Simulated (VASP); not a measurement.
Set up this calculation in VASP 6.6.1, as the native input.

```
Task                   : single point
Functional             : PBE
Potentials or basis    : VASP PAW PBE potentials, release 64 (V_sv)
Cutoff                 : 500 eV
k mesh                 : 16 × 16 × 16
Occupations            : gaussian, width 0.05 eV
Spin                   : collinear spin, ferromagnetic start
Starting moments       : [1.0] μB
Dipole correction      : no
Further INCAR settings : ALGO = Normal; EDIFF = 1e-06; NBANDS = 16
```

The structure of V lies in POSCAR:

```
V
1.0
   -1.5099998538      1.5099998538      1.5099998538
    1.5099998538     -1.5099998538      1.5099998538
    1.5099998538      1.5099998538     -1.5099998538
V
1
Direct
    0.0000000000      0.0000000000      0.0000000000
```

The input as run:

INCAR

```
SYSTEM = V
ALGO = Normal ; EDIFF = 1E-6
ENCUT = 500 ; GGA = PE
GGA_COMPAT = .False. ; ISIF = 2
ISMEAR = 0 ; ISPIN = 2
LASPH = .True. ; LCHARG = .False.
LMAXMIX = 4 ; LORBIT = 11
LREAL = .False. ; LWAVE = .False.
MAGMOM = 1 ; NBANDS = 16
NELM = 200 ; PREC = Accurate
SIGMA = 0.05
```

KPOINTS

```
k-points
0
Gamma
  16 16 16
  0 0 0
```

Potentials or basis: VASP PAW PBE potentials, release 64 (V_sv).

Launch:

```console
$ cat potpaw_PBE.64/V_sv/POTCAR > POTCAR
$ mpirun -np 1 vasp_std > vasp.out
```

It gave:

```
Pressure                                              : -3.8 GPa
Net moment                                            : 0.00 μB per cell
Valence electrons inside the program's atomic spheres : V 11.61
```

Caveat: the cell stands under tension; the moments typed at the start vanished in this run.

Run time: 69 s on 1 thread of Intel Xeon 8481C (shared host), peak memory 0.16 GiB.
